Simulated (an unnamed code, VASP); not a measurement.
## NiO2 in VASP and in the unnamed code

File INCAR:

```
SYSTEM = NiO2
PREC     = Accurate       ! precision mode
ENCUT    = 520            ! plane-wave cutoff, eV
EDIFF    = 1E-6           ! SCF threshold, eV
ISMEAR   = -1             ! smearing method
SIGMA    = 0.05           ! smearing width, eV
LREAL    = .False.        ! projectors in reciprocal space
LASPH    = .True.         ! aspherical terms in the spheres
NELM     = 150            ! most SCF steps
ALGO     = Normal         ! electronic algorithm
ISIF     = 2              ! what is computed and relaxed
LWAVE    = .False.        ! write WAVECAR
LCHARG   = .False.        ! write CHGCAR
ISPIN    = 2              ! spin polarisation
MAGMOM   = 1 0 0          ! initial moments
LORBIT   = 11             ! projections on sites
LMAXMIX  = 4              ! l up to which the mixer works
GGA      = PS             ! functional
NBANDS   = 22             ! bands
```

KPOINTS

```
regular mesh
0
Gamma
  11 11 6
  0 0 0
```

File POSCAR:

```
NiO2
1.0
    2.8356121658      0.0000000000      0.0000000000
   -1.4178060829      2.4557121709      0.0000000000
    0.0000000000      0.0000000000      4.6790467194
Ni O
1 2
Direct
    0.0000000000      0.0000000000      0.5000000000
    0.3333333333      0.6666666667      0.2939610000
    0.6666666667      0.3333333333      0.7060390000
```

The input input.yaml:

```yaml
crystal:
  lattice:
    - [2.8356121658, 0.0, 0.0]
    - [-1.4178060829, 2.4557121709, 0.0]
    - [0.0, 0.0, 4.6790467194]
  atoms:
    - { symbol: Ni, position: [0.0, 0.0, 0.5], spin: 1.0 }
    - { symbol: O, position: [0.3333333333, 0.6666666667, 0.293961] }
    - { symbol: O, position: [0.6666666667, 0.3333333333, 0.706039] }
hamiltonian:
  xc: pbesol
  pseudopotentials: { kind: paw }
magnetization:
  spin_polarized: true
kpoints:
  mp_grid: { grid: [11, 11, 6] }
scf:
  occupations: { method: fermi_dirac, width: 0.05 }
output:
  forces: true
  stress: true
  eigenvalues: true
  write_density: true
  write_potential: true
  elf: true
  volumetric_format: npy
```

Alike in both runs: task single point; functional PBEsol; k mesh 11 × 11 × 6; occupations fermi-dirac, width 0.05 eV; collinear spin.

|  | VASP | unnamed code |
| --- | --- | --- |
| version | VASP 6.6.1 | unnamed code |
| potentials or method | VASP PAW PBE potentials, release 64 (Ni, O) | unnamed-code PAW |
| plane-wave cutoff (eV) | 520 | 420 |
| valence electrons in the cell | 22 | 30 |

The unnamed code gave:

| Quantity | Value |
| --- | --- |
| gap on the k mesh at the Fermi level (eV) | 0.85 |
| least direct gap on the mesh (eV) | 1.09 |
| pressure (GPa) | -11.1 |
| traceless stress, the component that is largest in VASP (GPa) | 2.37 |
| rms of the force components (eV/Å) | 0.447 |
| net moment per atom (μB) | 0.00 |

Question: What did VASP give for the same quantities?

Answer: gap on the k mesh at the Fermi level (eV): 0.83; least direct gap on the mesh (eV): 1.06; pressure (GPa): -10.4; traceless stress, the component that is largest in VASP (GPa): 2.10; rms of the force components (eV/Å): 0.418; net moment per atom (μB): 0.00.

VASP's potentials were made for PBE, not for PBEsol. Atom by atom the forces differ by 0.028 eV/Å (rms over components). VASP's potentials hold 22 valence electrons a cell and the unnamed code's 30, so a difference there can come from the potentials and not from the codes.

Noted on the unnamed code's run: odd divisions of the mesh miss points on the zone boundary, where band edges often lie, so the gap on the mesh can be too wide.

Time and hardware:

- unnamed code: 7.9 s of wall time on 1 thread of an Intel Xeon at 2.3 GHz, started by `dft run input.yaml --threads 1 --pin off --max-ram 3584MiB --backend cpu --events-out ev --progress --plain --runs-dir out`.

Each time is that of a single run on a host shared with other jobs, which can slow it. A run may also have computed things that aren't shown. The unnamed code was a development build. These times show the scale of the cost.
